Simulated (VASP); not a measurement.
The system is Ti3C.

```xyz
4
Lattice="3.8299 0.0000 0.0000 0.0000 3.8299 0.0000 0.0000 0.0000 3.8299" Properties=species:S:1:pos:R:3 pbc="T T T"
Ti    1.9149    1.9149    0.0000
Ti    1.9149    0.0000    1.9149
Ti    0.0000    1.9149    1.9149
C     0.0000    0.0000    0.0000
```

The cell was generated, and may not be a known phase.

```yaml
Program: VASP 6.6.1
Task: relaxation of cell and atoms
Functional: PBE
Potentials_or_basis: VASP PAW PBE potentials, release 64 (Ti_sv, C)
Cutoff: 600 eV
k_mesh: 5 × 5 × 5
Occupations: gaussian, width 0.2 eV
Spin: no spin polarisation
```

At the start: pressure -11.5 GPa; volume 14.04 Å³/atom.

Q: Where does the relaxation end?

A: Over 3 steps the energy falls by 50.0 meV/atom and the volume is 12.75 Å³/atom (-9.2 %); space group Pm-3m (No. 221, to 0.1 Å) before and after.

The path:
```csv
step,energy change (eV),largest force (eV/Å),pressure (GPa),volume (Å³)
1,0.0000,0.0000,-11.46,56.18
2,-0.1363,0.0000,8.21,48.40
3,-0.2001,0.0000,-0.02,51.01
```

Final structure:
```cif
data_structure
_symmetry_space_group_name_H-M 'P 1'
_symmetry_Int_Tables_number 1
_cell_length_a 3.7086
_cell_length_b 3.7086
_cell_length_c 3.7086
_cell_angle_alpha 90.000
_cell_angle_beta 90.000
_cell_angle_gamma 90.000
_cell_volume 51.01
loop_
_atom_site_label
_atom_site_type_symbol
_atom_site_fract_x
_atom_site_fract_y
_atom_site_fract_z
_atom_site_occupancy
Ti1 Ti 0.50000 0.50000 0.00000 1
Ti2 Ti 0.50000 0.00000 0.50000 1
Ti3 Ti 0.00000 0.50000 0.50000 1
C1 C 0.00000 0.00000 0.00000 1
```

The PBE cell relaxation behind this (4 atoms in its input) needed 86 s of wall time on one MPI rank of Intel Xeon 8481C. The command was `mpirun -np 1 vasp_std > vasp.out`. The host was shared with other jobs.
